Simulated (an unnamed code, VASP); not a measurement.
**IO: VASP beside the unnamed code**

```
O I
1.0
     3.87009    0.00000    0.00000
     0.00000    3.87009    0.00000
     0.00000    0.00000    3.87009
O I
1 1
Direct
  0.00000 0.00000 0.00000
  0.50000 0.50000 0.50000
```

Alike in both runs: task single point; functional PBE; k mesh 5 × 5 × 5; non-collinear spin, spin-orbit coupling.

```csv
,VASP,unnamed code
version,VASP 6.6.1,unnamed code
potentials or method,"VASP PAW PBE potentials, release 64 (O, I), cutoff 600 eV",PAW plane waves
occupations,"fermi-dirac, width 0.1 eV",fermi-dirac
valence electrons in the cell,13,23
```

VASP gave:

| Item | Value |
| --- | --- |
| pressure (GPa) | -8.8 |
| net moment per atom (μB) | 0.00 |

Task: What did the unnamed code give for the same quantities?

Result: Pressure (GPa): -8.7; net moment per atom (μB): 0.00.

VASP's potentials hold 13 valence electrons a cell and the unnamed code's 23, so a difference there can come from the potentials and not from the codes.

Time and hardware:

- unnamed code: 2.8 s of wall time on 1 thread of an Intel Xeon 6975P-C (Granite Rapids), started by `dft run input.yaml --threads 1 --pin off --max-ram 2560MiB --backend cpu --events-out ev --progress --plain --runs-dir out`.

Each time is that of a single run on a host shared with other jobs, which can slow it. A run may also have computed things that aren't shown. The unnamed code was a development build.
